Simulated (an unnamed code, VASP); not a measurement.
**Two plane-wave programs on RbV2**

Contents of INCAR:

```
ALGO = Normal
EDIFF = 1E-6
EDIFFG = -0.04
ENCUT = 600
GGA = PE
IBRION = 2
ISIF = 3
ISMEAR = 0
LASPH = True
LCHARG = False
LREAL = False
LWAVE = False
NELM = 60
NSW = 90
PREC = Accurate
SIGMA = 0.1
```

File KPOINTS:

```
k-points
0
Gamma
  6 6 4
```

Contents of POSCAR:

```
RbV2
1.0
    4.0620602503      0.0000000000      0.0000000000
   -2.0310301252      3.5178473685      0.0000000000
    0.0000000000      0.0000000000      4.3859454530
Rb V
1 2
Direct
    0.0000000000      0.0000000000      0.0000000000
    0.3333333333      0.6666666667      0.5000000000
    0.6666666667      0.3333333333      0.5000000000
```

Input for the unnamed code:

```yaml
crystal:
  lattice:
    - [4.0620602503, 0.0, 0.0]
    - [-2.0310301252, 3.5178473685, 0.0]
    - [0.0, 0.0, 4.385945453]
  atoms:
    - { symbol: Rb, position: [0.0, 0.0, 0.0] }
    - { symbol: V, position: [0.3333333333, 0.6666666667, 0.5] }
    - { symbol: V, position: [0.6666666667, 0.3333333333, 0.5] }
basis:
  ecutwfc: 420
kpoints:
  mp_grid: { grid: [6, 6, 4] }
hamiltonian:
  xc: pbe
scf:
  occupations: { method: gaussian, width: 0.1 }
  lower_state_search: "off"
output:
  forces: true
  stress: true
  eigenvalues: true
relax:
  adjacent_minimum: "off"
  f_tol: 0.04
  max_steps: 70
  cell: { stress_tol: 0.4 }
```

Alike in both runs: task relaxation of cell and atoms; functional PBE; k mesh 6 × 6 × 4; occupations gaussian, width 0.1 eV; no spin polarisation.

|  | VASP | unnamed code |
| --- | --- | --- |
| version | VASP 6.6.1 | unnamed code |
| potentials or method | VASP PAW PBE potentials, release 64 (Rb_sv, V_sv), cutoff 600 eV | scalar-relativistic, plane waves, PAW |
| valence electrons in the cell | 35 | 35 |

```tsv
	VASP	unnamed code	unnamed code less VASP
gap on the k mesh at the Fermi level, each at its own relaxed structure (eV)	none	none	-
relaxed volume (Å³/atom)	28.96	28.92	-0.036
relaxed cell length with the largest relative difference (Å)	6.456	6.503	+0.0465
```

A gap of «none» marks a metal or a gap that the smearing closes.

Noted on VASP's run: the volume moved by over 15 %.

Run times:

|  | unnamed code | VASP |
| --- | --- | --- |
| wall time | 19 s | not given |
| run on | 1 thread | 1 core |
| processor | Intel Xeon 6975P-C (Granite Rapids) | AMD EPYC 7R43 (Zen 3) |
| launch command | `dft run input.yaml --threads 1 --pin off --max-ram 2560MiB --backend cpu --events-out ev --progress --plain --runs-dir out` | `mpirun -np 1 vasp_std > vasp.out` |

Each run was timed once on a shared host, so it is rough. The unnamed code's time covers its whole relaxation, of 15 steps. The unnamed code was a development build.
